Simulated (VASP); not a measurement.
Set up this calculation in VASP 6.6.1, as the native input.

```yaml
Task: single point
Functional: PBE
Potentials_or_basis: VASP PAW PBE potentials, release 64 (Te, As)
Cutoff: 500 eV
k_mesh: 5 × 5 × 5
Occupations: gaussian, width 0.2 eV
Spin: no spin polarisation
Dipole_correction: no
Further_INCAR_settings: ALGO = Normal; EDIFF = 1e-06; NBANDS = 16
```

The structure of Te2As lies in POSCAR:

```
Te2As
1.0
    0.0000000000      3.5424604758      3.5424604758
    3.5424604758      0.0000000000      3.5424604758
    3.5424604758      3.5424604758      0.0000000000
Te As
2 1
Direct
    0.2500000000      0.2500000000      0.2500000000
    0.7500000000      0.7500000000      0.7500000000
    0.0000000000      0.0000000000      0.0000000000
```

The cell was generated, and may not be a known phase.

These files were run (other wordings do the same):

INCAR

```
SYSTEM = Te2As
PREC = Accurate
ENCUT = 500
EDIFF = 1E-6
ISMEAR = 0
SIGMA = 0.2
LREAL = .FALSE.
LASPH = .TRUE.
NELM = 120
ALGO = Normal
ISIF = 2
LWAVE = .FALSE.
LCHARG = .FALSE.
GGA = PE
NBANDS = 16
GGA_COMPAT = .FALSE.
```

KPOINTS

```
regular mesh
0
G
  5 5 5
  0 0 0
```

Potentials or basis: VASP PAW PBE potentials, release 64 (Te, As).

Command:

```sh
$ cat potpaw_PBE.64/Te/POTCAR potpaw_PBE.64/As/POTCAR > POTCAR
$ mpirun -np 1 vasp_std > vasp.out
```

It gave:

```json
{"Pressure": "0.4 GPa", "Band gap on the k mesh": "zero (an odd number of electrons rules out a gap without spin polarisation)"}
```

Caveat: spin-orbit coupling is left out, which moves the levels of the heavy elements; an odd number of electrons without spin polarisation forces a metal; a magnetic or distorted state may lie lower.

Run time: 12 s on 1 thread of Intel Xeon 8259CL, with other jobs on the host, peak memory 0.23 GiB.
